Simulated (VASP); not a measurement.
# Y (P6_3/mmc) in VASP: relaxation of cell and atoms with PBE+D3(BJ)

Aim: the relaxation of cell and atoms of Y with PBE+D3(BJ).

Everything below comes from runs of VASP 6.6.1. Logs are shortened: lines on timing, memory, paths and dates and some standing lists are left out, and cuts for length are marked.

### Step 1. The cell of the first run

It takes space group P6_3/mmc (No. 194, hexagonal). The conventional cell has a = 3.836 Å, b = 3.836 Å, c = 12.596 Å, α = 90.00°, β = 90.00°, γ = 120.00°. Y (site symmetry -3m) has 12 Y at 3.84 to 3.85 Å within 5.0 Å. Within 5.0 Å of Y (site symmetry -6m2) lie 12 Y at 3.84 to 3.85 Å.

### Step 2. Relaxation of cell and atoms, PBE+D3(BJ)

Contents of INCAR:

```
  ALGO = Fast
  EDIFF = 1E-6
  EDIFFG = -0.01
  ENCUT = 600
  GGA = PE
  IBRION = 2
  ISIF = 3
  ISMEAR = 0
  IVDW = 12
  LASPH = T
  LCHARG = F
  LREAL = F
  LWAVE = F
  NELM = 60
  NSW = 80
  PREC = Accurate
  SIGMA = 0.1
```

Contents of KPOINTS:

```
k-points
0
Gamma
  12 12 4
```

Contents of POSCAR:

```
Y
1.0
    3.8363009362      0.0000000000      0.0000000000
   -1.9181504681      3.3223340673      0.0000000000
    0.0000000000      0.0000000000     12.5957743648
Y
4
Direct
    0.0000000000      0.0000000000      0.0000000000
    0.3333333333      0.6666666667      0.2500000000
    0.0000000000      0.0000000000      0.5000000000
    0.6666666667      0.3333333333      0.7500000000
```

Potentials or basis: VASP PAW PBE potentials, release 64 (Y_sv).

Command:

```
> cat potpaw_PBE.64/Y_sv/POTCAR > POTCAR
> mpirun -np 1 vasp_std > vasp.out
```

OUTCAR:

```text
EDIFF = 1E-6
   EDIFFG = -0.01
   ENCUT = 600
   GGA = PE
   IBRION = 2
   ISIF = 3
   ISMEAR = 0
   IVDW = 12
   LASPH = T
   LREAL = F
   NELM = 60
   NSW = 80
   PREC = Accurate
 IVDW          = 12

 ion  position               nearest neighbor table
   1  0.000  0.000  0.000-   2 3.85   4 3.85   2 3.85   4 3.85   4 3.85   2 3.85
   2  0.333  0.667  0.250-   1 3.85   3 3.85   1 3.85   3 3.85   1 3.85   3 3.85
   3  0.000  0.000  0.500-   2 3.85   4 3.85   2 3.85   4 3.85   4 3.85   2 3.85
   4  0.667  0.333  0.750-   1 3.85   3 3.85   1 3.85   3 3.85   1 3.85   3 3.85

  LATTYP: Found a hexagonal cell.
 ALAT       =     3.8363009362
 C/A-ratio  =     3.2833123820

  Lattice vectors:

 A1 = (   3.8363009362,   0.0000000000,   0.0000000000)
 A2 = (  -1.9181504681,   3.3223340673,   0.0000000000)
 A3 = (   0.0000000000,   0.0000000000,  12.5957743648)

Analysis of symmetry for initial positions (statically):
=====================================================================
 Subroutine PRICEL returns:
 Original cell was already a primitive cell.

 Routine SETGRP: Setting up the symmetry group for a
 hexagonal supercell.

 Subroutine GETGRP returns: Found 24 space group operations
 (whereof 12 operations were pure point group operations)
 out of a pool of 24 trial point group operations.

The static configuration has the point symmetry D_3d.
 The point group associated with its full space group is D_6h.

Analysis of symmetry for dynamics (positions and initial velocities):
=====================================================================
 Subroutine PRICEL returns:
 Original cell was already a primitive cell.

 Routine SETGRP: Setting up the symmetry group for a
 hexagonal supercell.

 Subroutine GETGRP returns: Found 24 space group operations
 (whereof 12 operations were pure point group operations)
 out of a pool of 24 trial point group operations.

The dynamic configuration has the point symmetry D_3d.
 The point group associated with its full space group is D_6h.

 Subroutine INISYM returns: Found 24 space group operations
 (whereof 12 operations are pure point group operations),
 and found     1 'primitive' translations

----------------------------------------------------------------------------------------

                                     Primitive cell

  volume of cell :     160.5391

  direct lattice vectors                    reciprocal lattice vectors
     3.836300936  0.000000000  0.000000000     0.260667767  0.150496606  0.000000000
    -1.918150468  3.322334067  0.000000000     0.000000000  0.300993211  0.000000000
     0.000000000  0.000000000 12.595774365     0.000000000  0.000000000  0.079391705

  length of vectors
     3.836300936  3.836300936 12.595774365     0.300993211  0.300993211  0.079391705

  position of ions in fractional coordinates (direct lattice)
     0.000000000  0.000000000  0.000000000
     0.333333333  0.666666667  0.250000000
     0.000000000  0.000000000  0.500000000
     0.666666667  0.333333333  0.750000000

  ion indices of the primitive-cell ions
   primitive index   ion index
                 1           1
                 2           2
                 3           3
                 4           4

----------------------------------------------------------------------------------------

 KPOINTS: k-points

Automatic generation of k-mesh.
 Grid dimensions read from file:
 generate k-points for:   12   12    4

 Generating k-lattice:

  Cartesian coordinates                     Fractional coordinates (reciprocal lattice)
     0.021722314  0.012541384  0.000000000     0.083333333  0.000000000  0.000000000
     0.000000000  0.025082768  0.000000000     0.000000000  0.083333333  0.000000000
     0.000000000  0.000000000  0.019847926     0.000000000  0.000000000  0.250000000

  Length of vectors
     0.025082768  0.025082768  0.019847926

  Shift w.r.t. Gamma in fractional coordinates (k-lattice)
     0.000000000  0.000000000  0.000000000

 Subroutine IBZKPT returns following result:
 ===========================================

 Found     57 irreducible k-points:

 Following reciprocal coordinates:
            Coordinates               Weight
  0.000000  0.000000  0.000000      1.000000
  0.083333 -0.000000  0.000000      6.000000
  0.166667 -0.000000  0.000000      6.000000
  0.250000 -0.000000  0.000000      6.000000
  0.333333 -0.000000  0.000000      6.000000
  0.416667 -0.000000  0.000000      6.000000
[... 16 lines left out ...]
  0.250000 -0.000000  0.250000     12.000000
  0.333333 -0.000000  0.250000     12.000000
 [... further k-points ...]
   k-points           NKPTS =     57   k-points in BZ     NKDIM =     57   number of bands    NBANDS=     26
   number of dos      NEDOS =    301   number of ions     NIONS =      4
   total plane-waves  NPLWV = 110592
   dimension x,y,z NGX =    32 NGY =   32 NGZ =  108
   dimension x,y,z NGXF=    64 NGYF=   64 NGZF=  216
   ions per type =               4
   NGX,Y,Z   is equivalent  to a cutoff of  13.87, 13.87, 14.25 a.u.
   NGXF,Y,Z  is equivalent  to a cutoff of  27.73, 27.73, 28.51 a.u.
 SYSTEM =  unknown system
   PREC   = accura    normal or accurate (medium, high low for compatibility)
   ISTART =      0    job   : 0-new  1-cont  2-samecut
   ICHARG =      2    charge: 1-file 2-atom 10-const
   ISPIN  =      1    spin polarized calculation?
   LNONCOLLINEAR =      F non collinear calculations
   LSORBIT =      F    spin-orbit coupling
   LASPH  =      T    aspherical Exc in radial PAW
   ENCUT  =  600.0 eV  44.10 Ry    6.64 a.u.   7.66  7.66 25.16*2*pi/ulx,y,z
   NELM   =     60;   NELMIN=  2; NELMDL= -5     # of ELM steps
   EDIFF  = 0.1E-05   stopping-criterion for ELM
   LREAL  =      F    real-space projection
   EDIFFG = -.1E-01   stopping-criterion for IOM
   NSW    =     80    number of steps for IOM
   IBRION =      2    ionic relax: 0-MD 1-quasi-New 2-CG
   NFREE  =      1    steps in history (QN), initial steepest desc. (CG)
   ISIF   =      3    stress and relaxation
   ISYM   =      2    0-nonsym 1-usesym 2-fastsym
   POTIM  = 0.5000    time-step for ionic-motion
   TEBEG  =    0.0;   TEEND  =   0.0 temperature during run
   PSTRESS=    0.0 pullay stress
   NELECT =      44.0000    total number of electrons
   NUPDOWN=      -1.0000    fix difference up-down
   EMIN   =  10.00;   EMAX   =-10.00  energy-range for DOS
   EFERMI =   0.00;   METHOD = LEGACY
   ISMEAR =     0;   SIGMA  =   0.10  broadening in eV -4-tet -1-fermi 0-gaus
   EFERMI_NEDOS =   21; number of points for ismear=-14 and -15
   IALGO  =     68    algorithm
   IMIX   =      4    mixing-type and parameters
     AMIX     =   0.40;   BMIX     =  1.00
     AMIX_MAG =   1.60;   BMIX_MAG =  1.00
  volume/ion in A,a.u.               =      40.13       270.84
  Fermi-wavevector in a.u.,A,eV,Ry     =   1.063405  2.009544 15.385884  1.130831
  Thomas-Fermi vector in A             =   2.198889
   LORBIT       =      0    0 simple, 1 ext, 2 COOP (PROOUT), +10 PAW based schemes
   GGA     = PE    functional components
   LHFCALC =     F    Hartree Fock is set to
   AEXX    =    0.0000 exact exchange contribution
   IVDW    =    12    specifies the selected vdW correction
   LEPSILON=     F    determine dielectric tensor
   LRPA    =     F    only Hartree local field effects (RPA)
 conjugate gradient relaxation of ions
 non-spin polarized calculation
 RMM-DIIS sequential band-by-band and
 Gauss-broadening in eV      SIGMA  =   0.10
  energy-cutoff  :      600.00
  volume of cell :      160.54
 maximum number of plane-waves:      5409
 NGX is ok and might be reduce to    32

--------------------------------------- Ionic step        1  -------------------------------------------

 number of electron      43.9999999 magnetization

 Free energy of the ion-electron system (eV)
  ---------------------------------------------------
  ext. energy  EPLUGINS =         0.00000000
  ---------------------------------------------------
  free energy    TOTEN  =       -25.03673906 eV

  energy without entropy =      -24.98871052  energy(sigma->0) =      -25.01272479

------------------------ aborting loop EDIFF was not reached (unconverged)  ----------------------------

 Edisp (eV)   -1.09325

 E8    (eV) :    -0.5770

  FORCE on cell =-STRESS in cart. coord.  units (eV):
  Direction    XX          YY          ZZ          XY          YZ          ZX
  --------------------------------------------------------------------------------------
  -------------------------------------------------------------------------------------
  Total      -6.74348    -6.74348    -7.65436     0.00000     0.00000     0.00000
  in kB     -67.29985   -67.29985   -76.39042     0.00000     0.00000     0.00000
  external pressure =      -70.33 kB  Pullay stress =        0.00 kB
[... 103 lines left out ...]
  FREE ENERGIE OF THE ION-ELECTRON SYSTEM (eV)
  ---------------------------------------------------
  free  energy   TOTEN  =       -27.1070212680 eV

  energy  without entropy=      -27.0762445441  energy(sigma->0) =      -27.09163291

[... ionic steps 4 to 7 ...]

--------------------------------------- Ionic step        8  -------------------------------------------

 number of electron      44.0000001 magnetization

------------------------ aborting loop because EDIFF is reached ----------------------------------------

 Edisp (eV)   -1.41713

 E8    (eV) :    -0.7475
[... 73 lines left out ...]
  energy  without entropy=      -27.0767110361  energy(sigma->0) =      -27.09232579

--------------------------------------- Ionic step       10  -------------------------------------------

 number of electron      44.0000001 magnetization

 Free energy of the ion-electron system (eV)
  ---------------------------------------------------
  ext. energy  EPLUGINS =         0.00000000
  ---------------------------------------------------
  free energy    TOTEN  =       -25.68387725 eV

  energy without entropy =      -25.65259745  energy(sigma->0) =      -25.66823735

 E-fermi :   3.3266     XC(G=0):  -9.6556

 val. band max:        3.3242803324   @ k =   0.3333   0.1667   0.0000
 cond. band min:       3.3464204616   @ k =   0.4167  -0.0000   0.2500
 fundamental gap:      0.0221401291
 Fermi energy:         3.3265780406

 k-point     1 :       0.0000    0.0000    0.0000
  band No.  band energies     occupation
      1     -39.2284      2.00000
      2     -39.1901      2.00000
      3     -39.1815      2.00000
      4     -39.1427      2.00000
      5     -19.5638      2.00000
      6     -19.2430      2.00000
[... 685 lines left out ...]
     25       4.3963      0.00000
     26       4.4976      0.00000

 [... further k-points ...]

------------------------ aborting loop because EDIFF is reached ----------------------------------------

 Edisp (eV)   -1.42409

 E8    (eV) :    -0.7512

  FORCE on cell =-STRESS in cart. coord.  units (eV):
  Direction    XX          YY          ZZ          XY          YZ          ZX
  --------------------------------------------------------------------------------------
  -------------------------------------------------------------------------------------
  Total       0.00538     0.00538    -0.01018     0.00000    -0.00000     0.00000
  in kB       0.06961     0.06961    -0.13173     0.00000    -0.00000     0.00000
  external pressure =        0.00 kB  Pullay stress =        0.00 kB
[... 19 lines left out ...]
  FREE ENERGIE OF THE ION-ELECTRON SYSTEM (eV)
  ---------------------------------------------------
  free  energy   TOTEN  =       -27.1079713744 eV

  energy  without entropy=      -27.0766915721  energy(sigma->0) =      -27.09233147

 reached required accuracy - stopping structural energy minimisation
```

Wall time 60 min (1 thread of Intel Xeon 8259CL, shared host); peak memory 0.54 GiB.

Results:

- Free energy: -27.1080 eV
- Relaxed volume: 30.96 Å³/atom
- Relaxed cell: a = 3.540 Å, b = 3.540 Å, c = 11.411 Å, α = 90.00°, β = 90.00°, γ = 120.00°
- Space group after relaxing (to 0.1 Å): P6_3/mmc (No. 194)
- Energy gained by relaxing: 244.5 meV/atom
- Ionic steps: 10
- Pressure after relaxing: 0.0 GPa
- Band gap on the k mesh: zero (bands 22 and 23 overlap by 1.26 eV)
- Dispersion energy per atom: -0.356 eV

The path:
```
step  energy change (eV)  largest force (eV/Å)  pressure (GPa)  volume (Å³)
   1              0.0000                0.0000           -7.03       160.54
   2             -0.9764                0.0000            0.29       122.98
   3             -0.9770                0.0000            0.08       123.74
   4             -0.9766                0.0000           -0.26       124.42
   5             -0.9775                0.0000           -0.20       124.42
   6             -0.9776                0.0000           -0.20       124.41
   7             -0.9776                0.0000           -0.19       124.41
   8             -0.9776                0.0000           -0.20       124.41
   9             -0.9780                0.0000            0.06       123.65
  10             -0.9780                0.0000            0.00       123.83
```

Final structure:
```
Y
1.0
     3.53988    0.00000    0.00000
    -1.76994    3.06562    0.00000
     0.00000    0.00000   11.41050
Y
4
Direct
  0.00000 0.00000 0.00000
  0.33333 0.66667 0.25000
  0.00000 0.00000 0.50000
  0.66667 0.33333 0.75000
```

Caveat: the volume moved by over 15 % at a fixed basis, so the end points are rough.

The gap in the log of VASP goes by the Fermi energy; the results here count the filled bands.